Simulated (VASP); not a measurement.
# Ni3RuN3 (P4mm) in VASP: a series of runs

Runs on Ni3RuN3. Level: PBE. Tasks: relaxation of cell and atoms, single point, relaxation of shape and atoms at fixed volume.

Program: VASP 6.6.1. These are calculated values, not measurements. Logs are shortened: lines on timing, memory, paths and dates and some standing lists are left out, and cuts for length are marked.

**1. The cell of the first run**

It takes space group P4mm (No. 99, tetragonal). The conventional cell has a = 3.750 Å, b = 3.750 Å, c = 5.127 Å, α = 90.00°, β = 90.00°, γ = 90.00°. Within 2.5 Å of Ni (site symmetry 2mm) lie 3 N at 1.89 to 1.98 Å. Ni (site symmetry 4mm) has 4 N at 1.88 Å within 2.5 Å. Ru (site symmetry 4mm) has 5 N at 1.87 to 2.13 Å within 2.5 Å. Within 2.5 Å of N (site symmetry 2mm) lie 3 Ni at 1.88 to 1.98 Å and 2 Ru at 2.13 Å. Within 2.5 Å of N (site symmetry 4mm) lie 1 Ru at 1.87 Å and 4 Ni at 1.89 Å.

The cell was generated, and may not be a known phase.

**2. Relaxation of cell and atoms, PBE**

INCAR

```
SYSTEM = Ni3RuN3
PREC = Accurate
ENCUT = 600
EDIFF = 1E-7
ISMEAR = 0
SIGMA = 0.1
LREAL = .FALSE.
LASPH = .TRUE.
NELM = 80
ALGO = Normal
ISIF = 3
LWAVE = .FALSE.
LCHARG = .FALSE.
GGA = PE
IBRION = 2
NSW = 100
EDIFFG = -0.01
```

KPOINTS

```
Automatic mesh
0
G
  8 8 6
  0 0 0
```

POSCAR

```
Ni3RuN3
1.0
    3.7496174649      0.0000000000      0.0000000000
    0.0000000000      3.7496174649      0.0000000000
    0.0000000000      0.0000000000      5.1265524982
Ni Ru N
3 1 3
Direct
    0.0000000000      0.5000000000      0.4561768020
    0.5000000000      0.0000000000      0.4561768020
    0.5000000000      0.5000000000      0.8283751971
    0.0000000000      0.0000000000      0.0409342574
    0.0000000000      0.5000000000      0.8419310581
    0.5000000000      0.0000000000      0.8419310581
    0.0000000000      0.0000000000      0.4061778354
```

Potentials or basis: VASP PAW PBE potentials, release 64 (Ni, Ru_pv, N).

Run with:

```bash
$ cat potpaw_PBE.64/Ni/POTCAR potpaw_PBE.64/Ru_pv/POTCAR potpaw_PBE.64/N/POTCAR > POTCAR
$ mpirun -np 1 vasp_std > vasp.out
```

OUTCAR:

```text
SYSTEM = Ni3RuN3
   PREC = Accurate
   ENCUT = 600
   EDIFF = 1E-7
   ISMEAR = 0
   LREAL = .FALSE.
   LASPH = .TRUE.
   NELM = 80
   ISIF = 3
   GGA = PE
   IBRION = 2
   NSW = 100
   EDIFFG = -0.01

 ion  position               nearest neighbor table
   1  0.000  0.500  0.456-   7 1.89   7 1.89   5 1.98   2 2.65   2 2.65   2 2.65   2 2.65   3 2.68
                             3 2.68   4 2.84   4 2.84
   2  0.500  0.000  0.456-   7 1.89   7 1.89   6 1.98   1 2.65   1 2.65   1 2.65   1 2.65   3 2.68
                             3 2.68   4 2.84   4 2.84
   3  0.500  0.500  0.828-   5 1.88   6 1.88   6 1.88   5 1.88   2 2.68   1 2.68   1 2.68   2 2.68
                             4 2.87   4 2.87   4 2.87   4 2.87
   4  0.000  0.000  0.041-   7 1.87   6 2.13   5 2.13   5 2.13   6 2.13   1 2.84   2 2.84   2 2.84
                             1 2.84   3 2.87   3 2.87   3 2.87   3 2.87
   5  0.000  0.500  0.842-   3 1.88   3 1.88   1 1.98   4 2.13   4 2.13
   6  0.500  0.000  0.842-   3 1.88   3 1.88   2 1.98   4 2.13   4 2.13
   7  0.000  0.000  0.406-   4 1.87   2 1.89   1 1.89   1 1.89   2 1.89

  LATTYP: Found a simple tetragonal cell.
 ALAT       =     3.7496174649
 C/A-ratio  =     1.3672201354

  Lattice vectors:

 A1 = (   3.7496174649,   0.0000000000,   0.0000000000)
 A2 = (   0.0000000000,   3.7496174649,   0.0000000000)
 A3 = (   0.0000000000,   0.0000000000,   5.1265524982)

Analysis of symmetry for initial positions (statically):
=====================================================================
 Subroutine PRICEL returns:
 Original cell was already a primitive cell.

 Routine SETGRP: Setting up the symmetry group for a
 simple tetragonal supercell.

 Subroutine GETGRP returns: Found  8 space group operations
 (whereof  8 operations were pure point group operations)
 out of a pool of 16 trial point group operations.

The static configuration has the point symmetry C_4v.

Analysis of symmetry for dynamics (positions and initial velocities):
=====================================================================
 Subroutine PRICEL returns:
 Original cell was already a primitive cell.

 Routine SETGRP: Setting up the symmetry group for a
 simple tetragonal supercell.

 Subroutine GETGRP returns: Found  8 space group operations
 (whereof  8 operations were pure point group operations)
 out of a pool of 16 trial point group operations.

The dynamic configuration has the point symmetry C_4v.

 Subroutine INISYM returns: Found  8 space group operations
 (whereof  8 operations are pure point group operations),
 and found     1 'primitive' translations
[... 123 lines left out ...]
   IMIX   =      4    mixing-type and parameters
     AMIX     =   0.40;   BMIX     =  1.00
     AMIX_MAG =   1.60;   BMIX_MAG =  1.00
  volume/ion in A,a.u.               =      10.30        69.49
  Fermi-wavevector in a.u.,A,eV,Ry     =   1.531413  2.893951 31.908743  2.345226
  Thomas-Fermi vector in A             =   2.638761
   LORBIT       =      0    0 simple, 1 ext, 2 COOP (PROOUT), +10 PAW based schemes
   GGA     = PE    functional components
   LHFCALC =     F    Hartree Fock is set to
   AEXX    =    0.0000 exact exchange contribution
   IVDW    =     0    specifies the selected vdW correction
   LEPSILON=     F    determine dielectric tensor
   LRPA    =     F    only Hartree local field effects (RPA)
 conjugate gradient relaxation of ions
 non-spin polarized calculation
 Gauss-broadening in eV      SIGMA  =   0.10
  energy-cutoff  :      600.00
  volume of cell :       72.08
 maximum number of plane-waves:      2437
 NGX is ok and might be reduce to    30
   NGX = 15   NGY = 15   NGZ = 21

--------------------------------------- Ionic step        1  -------------------------------------------

 number of electron      58.9999981 magnetization

 Free energy of the ion-electron system (eV)
  ---------------------------------------------------
  ext. energy  EPLUGINS =         0.00000000
  ---------------------------------------------------
  free energy    TOTEN  =       -48.20409422 eV

  energy without entropy =      -48.17285000  energy(sigma->0) =      -48.18847211

------------------------ aborting loop because EDIFF is reached ----------------------------------------

  FORCE on cell =-STRESS in cart. coord.  units (eV):
  Direction    XX          YY          ZZ          XY          YZ          ZX
  --------------------------------------------------------------------------------------
  -------------------------------------------------------------------------------------
  Total        0.0860286      0.0860286      0.0870707      0.0000000      0.0000000      0.0000000
  in kB        1.9122921      1.9122921      1.9354567      0.0000000      0.0000000      0.0000000
  external PRESSURE =       1.9200137 kB  Pullay stress =       0.0000000 kB
[... 104 lines left out ...]
  FREE ENERGIE OF THE ION-ELECTRON SYSTEM (eV)
  ---------------------------------------------------
  free  energy   TOTEN  =       -48.2061760839 eV

  energy  without entropy=      -48.1738426665  energy(sigma->0) =      -48.19000938

[... ionic steps 4 to 8 ...]

--------------------------------------- Ionic step        9  -------------------------------------------

 number of electron      58.9999988 magnetization

------------------------ aborting loop because EDIFF is reached ----------------------------------------
[... 77 lines left out ...]
--------------------------------------- Ionic step       11  -------------------------------------------

 number of electron      58.9999988 magnetization

 Free energy of the ion-electron system (eV)
  ---------------------------------------------------
  ext. energy  EPLUGINS =         0.00000000
  ---------------------------------------------------
  free energy    TOTEN  =       -48.20743696 eV

  energy without entropy =      -48.17469471  energy(sigma->0) =      -48.19106583

 E-fermi :   8.5051     XC(G=0): -12.5543

 val. band max:        8.5049432359   @ k =   0.3750   0.3750   0.1667
 cond. band min:       8.5073388206   @ k =   0.3750   0.2500   0.0000
 fundamental gap:      0.0023955848
 Fermi energy:         8.5050700228

 k-point     1 :       0.0000    0.0000    0.0000
  band No.  band energies     occupation
      1     -35.4103      2.00000
      2     -34.8780      2.00000
      3     -34.8780      2.00000
      4      -8.7351      2.00000
      5      -7.4751      2.00000
      6      -6.1403      2.00000
[... 901 lines left out ...]
     34      10.3609      0.00000
     35      11.1904      0.00000

 [... further k-points ...]
[... 5 lines left out ...]
  --------------------------------------------------------------------------------------
  -------------------------------------------------------------------------------------
  Total       -0.0058558     -0.0058558     -0.0014295      0.0000000      0.0000000      0.0000000
  in kB       -0.1300374     -0.1300374     -0.0317450      0.0000000      0.0000000      0.0000000
  external PRESSURE =      -0.0972733 kB  Pullay stress =       0.0000000 kB
[... 22 lines left out ...]
  FREE ENERGIE OF THE ION-ELECTRON SYSTEM (eV)
  ---------------------------------------------------
  free  energy   TOTEN  =       -48.2074369628 eV

  energy  without entropy=      -48.1746947054  energy(sigma->0) =      -48.19106583

 reached required accuracy - stopping structural energy minimisation
```

Run time: 9.8 min. Hardware: 1 thread of Intel Xeon 6975P-C (Granite Rapids), shared host; peak memory 0.31 GiB.

Results:

```
Free energy                           : -48.2074 eV
Relaxed volume                        : 10.31 Å³/atom
Relaxed cell                          : a = 3.749 Å, b = 3.749 Å, c = 5.134 Å, α = 90.00°, β = 90.00°, γ = 90.00°
Space group after relaxing (to 0.1 Å) : P4mm (No. 99)
Energy gained by relaxing             : 0.5 meV/atom
Ionic steps                           : 11
Pressure after relaxing               : 0.0 GPa
Largest force after relaxing          : 0.009 eV/Å
Band gap on the k mesh                : zero (an odd number of electrons rules out a gap without spin polarisation)
```

Forces in eV/Å, atoms in the order of the input:
```
Ni   0.000  0.000  0.003
Ni   0.000  0.000  0.003
Ni   0.000  0.000 -0.003
Ru   0.000  0.000  0.007
N    0.000  0.000  0.000
N    0.000  0.000  0.000
N    0.000  0.000 -0.009
```

Step by step:
| step | energy change (eV) | largest force (eV/Å) | pressure (GPa) | volume (Å³) |
| --- | --- | --- | --- | --- |
| 1 | 0.0000 | 0.1592 | 0.19 | 72.08 |
| 2 | -0.0018 | 0.1125 | -0.24 | 72.21 |
| 3 | -0.0021 | 0.1417 | -0.49 | 72.29 |
| 4 | -0.0030 | 0.0594 | -0.09 | 72.17 |
| 5 | -0.0030 | 0.0489 | 0.00 | 72.15 |
| 6 | -0.0032 | 0.0338 | 0.01 | 72.14 |
| 7 | -0.0033 | 0.0115 | 0.02 | 72.13 |
| 8 | -0.0033 | 0.0141 | 0.03 | 72.12 |
| 9 | -0.0033 | 0.0164 | 0.01 | 72.14 |
| 10 | -0.0033 | 0.0161 | 0.00 | 72.14 |
| 11 | -0.0033 | 0.0092 | -0.01 | 72.15 |

Final structure:
```
Ni Ru N
1.0
     3.74878    0.00000    0.00000
     0.00000    3.74878    0.00000
     0.00000    0.00000    5.13391
Ni Ru N
3 1 3
Direct
  0.00000 0.50000 0.45624
  0.50000 0.00000 0.45624
  0.50000 0.50000 0.82329
  0.00000 0.00000 0.04126
  0.00000 0.50000 0.84419
  0.50000 0.00000 0.84419
  0.00000 0.00000 0.40630
```

Levels at points of the mesh, in eV from the Fermi level:
```tsv
k point	band 26	band 27	band 28	band 29	band 30	band 31	band 32	band 33
(0.00, 0.00, 0.00)	-1.07	-0.89	-0.66	-0.66	-0.51	-0.39	1.76	1.83
(0.50, 0.00, 0.00)	-1.11	-0.93	-0.74	-0.38	-0.06	0.82	0.84	1.13
(0.50, 0.50, 0.00)	-0.77	-0.77	-0.17	0.04	0.04	1.15	1.48	1.48
(0.00, 0.00, 0.50)	-1.00	-0.64	-0.64	-0.51	0.16	0.60	0.80	1.69
(0.50, 0.00, 0.50)	-0.93	-0.75	-0.37	-0.04	0.06	0.87	1.08	1.43
(0.50, 0.50, 0.50)	-1.07	-0.93	-0.70	0.22	0.22	1.48	1.92	1.92
```

Caveat: an odd number of electrons without spin polarisation forces a metal; a magnetic or distorted state may lie lower; the run has no spin polarisation.

(Continued in part 2 of 2.)
